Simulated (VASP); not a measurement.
# InGa5N6 (an interface model) in VASP: a series of runs, part 2 of 2

VASP 6.6.1. The steps go on from the part before.

### 3 Single point, PBEsol

This run uses another cell than the first one, of 13.62 Å³/atom.

The input, INCAR:

```
SYSTEM = InGa5N6
ALGO = Normal ; EDIFF = 1E-6
ENCUT = 520 ; GGA = PS
GGA_COMPAT = .FALSE. ; ISIF = 2
ISMEAR = -1 ; LASPH = .TRUE.
LCHARG = .FALSE. ; LREAL = .FALSE.
LWAVE = .FALSE. ; NBANDS = 66
NELM = 120 ; PREC = Accurate
SIGMA = 0.05
```

The input, KPOINTS:

```
k-points
0
G
  6 6 1
  0 0 0
```

The input, POSCAR:

```
InGa5N6
1.0
    3.5369287890     -0.0000002887      0.0000000000
   -1.7684641445      3.0630703270      0.0000000000
    0.0000000000      0.0000000000     15.0906876241
Ga N In
5 6 1
Direct
    0.6666670000      0.3333330000      0.1545210000
    0.6666670000      0.3333330000      0.4785090000
    0.6666670000      0.3333330000      0.8029990000
    0.3333330000      0.6666670000      0.3162000000
    0.3333330000      0.6666670000      0.6407780000
    0.3333330000      0.6666670000      0.1212410000
    0.3333330000      0.6666670000      0.4457070000
    0.3333330000      0.6666670000      0.7702050000
    0.6666670000      0.3333330000      0.2837270000
    0.6666670000      0.3333330000      0.6079810000
    0.6666670000      0.3333330000      0.9318370000
    0.3333330000      0.6666670000      0.9758010000
```

Potentials or basis: VASP PAW PBE potentials, release 64 (Ga_d, N, In_d).

Started as:

```sh
cat potpaw_PBE.64/Ga_d/POTCAR potpaw_PBE.64/N/POTCAR potpaw_PBE.64/In_d/POTCAR > POTCAR
mpirun -np 1 vasp_std > vasp.out
```

OUTCAR:

```text
SYSTEM = InGa5N6
   EDIFF = 1E-6
   ENCUT = 520
   GGA = PS
   ISIF = 2
   ISMEAR = -1
   LASPH = .TRUE.
   LREAL = .FALSE.
   NELM = 120
   PREC = Accurate

 ion  position               nearest neighbor table
   1  0.667  0.333  0.155-   9 1.95   6 2.10   6 2.10   6 2.10  12 3.38  12 3.38  12 3.38
   2  0.667  0.333  0.479-  10 1.95   7 2.10   7 2.10   7 2.10
   3  0.667  0.333  0.803-  11 1.94   8 2.10   8 2.10   8 2.10  12 3.31  12 3.31  12 3.31
   4  0.333  0.667  0.316-   7 1.95   9 2.10   9 2.10   9 2.10
   5  0.333  0.667  0.641-   8 1.95  10 2.10  10 2.10  10 2.10
   6  0.333  0.667  0.121-   1 2.10   1 2.10   1 2.10  12 2.19
   7  0.333  0.667  0.446-   4 1.95   2 2.10   2 2.10   2 2.10
   8  0.333  0.667  0.770-   5 1.95   3 2.10   3 2.10   3 2.10
   9  0.667  0.333  0.284-   1 1.95   4 2.10   4 2.10   4 2.10
  10  0.667  0.333  0.608-   2 1.95   5 2.10   5 2.10   5 2.10
  11  0.667  0.333  0.932-   3 1.94  12 2.15  12 2.15  12 2.15
  12  0.333  0.667  0.976-  11 2.15  11 2.15  11 2.15   6 2.19   3 3.31   3 3.31   3 3.31   1 3.38
                             1 3.38   1 3.38

  LATTYP: Found a hexagonal cell.
 ALAT       =     3.5369287890
 C/A-ratio  =     4.2666077053

  Lattice vectors:

 A1 = (   3.5369287890,  -0.0000002887,   0.0000000000)
 A2 = (  -1.7684641445,   3.0630703270,   0.0000000000)
 A3 = (   0.0000000000,   0.0000000000,  15.0906876241)

Analysis of symmetry for initial positions (statically):
=====================================================================
 Subroutine PRICEL returns:
 Original cell was already a primitive cell.

 Routine SETGRP: Setting up the symmetry group for a
 hexagonal supercell.

 Subroutine GETGRP returns: Found  6 space group operations
 (whereof  6 operations were pure point group operations)
 out of a pool of 24 trial point group operations.

The static configuration has the point symmetry C_3v.

Analysis of symmetry for dynamics (positions and initial velocities):
=====================================================================
 Subroutine PRICEL returns:
 Original cell was already a primitive cell.

 Routine SETGRP: Setting up the symmetry group for a
 hexagonal supercell.

 Subroutine GETGRP returns: Found  6 space group operations
 (whereof  6 operations were pure point group operations)
 out of a pool of 24 trial point group operations.

The dynamic configuration has the point symmetry C_3v.

 Subroutine INISYM returns: Found  6 space group operations
 (whereof  6 operations are pure point group operations),
 and found     1 'primitive' translations

----------------------------------------------------------------------------------------

                                     Primitive cell

  volume of cell :     163.4904

  direct lattice vectors                    reciprocal lattice vectors
     3.536928789 -0.000000289  0.000000000     0.282731179  0.163234892  0.000000000
    -1.768464145  3.063070327  0.000000000     0.000000027  0.326469829  0.000000000
     0.000000000  0.000000000 15.090687624     0.000000000  0.000000000  0.066266033

  length of vectors
     3.536928789  3.536928789 15.090687624     0.326469829  0.326469829  0.066266033

  position of ions in fractional coordinates (direct lattice)
[... 64 lines left out ...]
   number of dos      NEDOS =    301   number of ions     NIONS =     12
   total plane-waves  NPLWV =  87808
   dimension x,y,z NGX =    28 NGY =   28 NGZ =  112
   dimension x,y,z NGXF=    56 NGYF=   56 NGZF=  224
   ions per type =               5   6   1
   NGX,Y,Z   is equivalent  to a cutoff of  13.16, 13.16, 12.34 a.u.
   NGXF,Y,Z  is equivalent  to a cutoff of  26.32, 26.32, 24.68 a.u.
 SYSTEM =  InGa5N6
   PREC   = accura    normal or accurate (medium, high low for compatibility)
   ISTART =      0    job   : 0-new  1-cont  2-samecut
   ICHARG =      2    charge: 1-file 2-atom 10-const
   ISPIN  =      1    spin polarized calculation?
   LNONCOLLINEAR =      F non collinear calculations
   LSORBIT =      F    spin-orbit coupling
   LASPH  =      T    aspherical Exc in radial PAW
   ENCUT  =  520.0 eV  38.22 Ry    6.18 a.u.   6.58  6.58 28.06*2*pi/ulx,y,z
   NELM   =    120;   NELMIN=  2; NELMDL= -5     # of ELM steps
   EDIFF  = 0.1E-05   stopping-criterion for ELM
   LREAL  =      F    real-space projection
   EDIFFG = 0.1E-04   stopping-criterion for IOM
   NSW    =      0    number of steps for IOM
   IBRION =     -1    ionic relax: 0-MD 1-quasi-New 2-CG
   NFREE  =      0    steps in history (QN), initial steepest desc. (CG)
   ISIF   =      2    stress and relaxation
   ISYM   =      2    0-nonsym 1-usesym 2-fastsym
   POTIM  = 0.5000    time-step for ionic-motion
   TEBEG  =    0.0;   TEEND  =   0.0 temperature during run
   PSTRESS=    0.0 pullay stress
   NELECT =     108.0000    total number of electrons
   NUPDOWN=      -1.0000    fix difference up-down
   EMIN   =  10.00;   EMAX   =-10.00  energy-range for DOS
   EFERMI =   0.00;   METHOD = LEGACY
   ISMEAR =    -1;   SIGMA  =   0.05  broadening in eV -4-tet -1-fermi 0-gaus
   EFERMI_NEDOS =   21; number of points for ismear=-14 and -15
   IALGO  =     38    algorithm
   IMIX   =      4    mixing-type and parameters
     AMIX     =   0.40;   BMIX     =  1.00
     AMIX_MAG =   1.60;   BMIX_MAG =  1.00
  volume/ion in A,a.u.               =      13.62        91.94
  Fermi-wavevector in a.u.,A,eV,Ry     =   1.425778  2.694330 27.658517  2.032844
  Thomas-Fermi vector in A             =   2.546126
   LORBIT       =      0    0 simple, 1 ext, 2 COOP (PROOUT), +10 PAW based schemes
   GGA     = PS    functional components
   LHFCALC =     F    Hartree Fock is set to
   AEXX    =    0.0000 exact exchange contribution
   IVDW    =     0    specifies the selected vdW correction
   LEPSILON=     F    determine dielectric tensor
   LRPA    =     F    only Hartree local field effects (RPA)
 non-spin polarized calculation
  energy-cutoff  :      520.00
  volume of cell :      163.49
 maximum number of plane-waves:      4437
 NGX is ok and might be reduce to    28
   NGX = 13   NGY = 13   NGZ = 57

 number of electron     108.0000022 magnetization

 Free energy of the ion-electron system (eV)
  ---------------------------------------------------
  ext. energy  EPLUGINS =         0.00000000
  ---------------------------------------------------
  free energy    TOTEN  =       -74.36756192 eV

  energy without entropy =      -74.36708127  energy(sigma->0) =      -74.36732159

 E-fermi :   4.5640     XC(G=0): -11.0869

 val. band max:        4.3454957237   @ k =   0.0000   0.0000   0.0000
 cond. band min:       4.7713201974   @ k =   0.0000   0.0000   0.0000
 fundamental gap:      0.4258244737
 Fermi energy:         4.5639969272

 k-point     1 :       0.0000    0.0000    0.0000
  band No.  band energies     occupation
      1     -10.6279      2.00000
      2     -10.4460      2.00000
      3     -10.3435      2.00000
      4     -10.2559      2.00000
      5     -10.2306      2.00000
      6     -10.1412      2.00000
[... 472 lines left out ...]
     65      11.3856      0.00000
     66      11.4904      0.00000

------------------------ aborting loop because EDIFF is reached ----------------------------------------

  FORCE on cell =-STRESS in cart. coord.  units (eV):
  Direction    XX          YY          ZZ          XY          YZ          ZX
  --------------------------------------------------------------------------------------
  -------------------------------------------------------------------------------------
  Total      -23.8402862    -23.8402862      0.0346948      0.0000000     -0.0000000      0.0000000
  in kB     -233.6306165   -233.6306165      0.3400029      0.0000000     -0.0000000      0.0000000
  external PRESSURE =    -155.6404100 kB  Pullay stress =       0.0000000 kB

 VOLUME and BASIS-vectors are now :
 -----------------------------------------------------------------------------
  energy-cutoff  :      520.00
  volume of cell :      163.49
      direct lattice vectors                 reciprocal lattice vectors
     3.536928789 -0.000000289  0.000000000     0.282731179  0.163234892  0.000000000
    -1.768464145  3.063070327  0.000000000     0.000000027  0.326469829  0.000000000
     0.000000000  0.000000000 15.090687624     0.000000000  0.000000000  0.066266033

 POSITION                                       TOTAL-FORCE (eV/Angst)
 -----------------------------------------------------------------------------------
      1.76847      1.02102      2.33183        -0.000000      0.000000      0.011330
      1.76847      1.02102      7.22103        -0.000000     -0.000000      0.014061
      1.76847      1.02102     12.11781        -0.000000      0.000000      0.020647
     -0.00000      2.04205      4.77168        -0.000000      0.000000      0.013678
     -0.00000      2.04205      9.66978        -0.000000      0.000000      0.016013
     -0.00000      2.04205      1.82961        -0.000000      0.000000      0.018126
     -0.00000      2.04205      6.72603         0.000000      0.000000     -0.014276
     -0.00000      2.04205     11.62292        -0.000000     -0.000000     -0.014807
      1.76847      1.02102      4.28164         0.000000     -0.000000     -0.016067
      1.76847      1.02102      9.17485         0.000000     -0.000000     -0.015161
      1.76847      1.02102     14.06206         0.000000     -0.000000     -0.016878
     -0.00000      2.04205     14.72551         0.000000     -0.000000     -0.016667
 -----------------------------------------------------------------------------------
    total drift:                               -0.000061      0.000036     -0.000274

  FREE ENERGIE OF THE ION-ELECTRON SYSTEM (eV)
  ---------------------------------------------------
  free  energy   TOTEN  =       -74.3675619178 eV

  energy  without entropy=      -74.3670812652  energy(sigma->0) =      -74.36732159
```

Run time: 2.2 min. Hardware: 1 thread of Intel Xeon 8481C, shared host; peak memory 0.3 GiB.

Results:

```yaml
Free_energy: -74.3676 eV
Pressure: -15.6 GPa
Largest_force: 0.021 eV/Å
Band_gap_on_the_k_mesh: 0.43 eV
```

Forces in eV/Å, atoms in the order of the input:
```
Ga   0.000  0.000  0.011
Ga   0.000  0.000  0.014
Ga   0.000  0.000  0.021
Ga   0.000  0.000  0.014
Ga   0.000  0.000  0.016
N    0.000  0.000  0.018
N    0.000  0.000 -0.014
N    0.000  0.000 -0.015
N    0.000  0.000 -0.016
N    0.000  0.000 -0.015
N    0.000  0.000 -0.017
In   0.000  0.000 -0.017
```

Stress tensor (GPa, compression positive):
```
-23.36   0.00   0.00
  0.00 -23.36   0.00
  0.00   0.00   0.03
```

Caveat: semilocal functionals underestimate gaps, and a narrow one can read as zero; the PAW data sets were made with another functional, which shifts forces and pressure a little; spin-orbit coupling is left out, which moves the levels of the heavy elements.
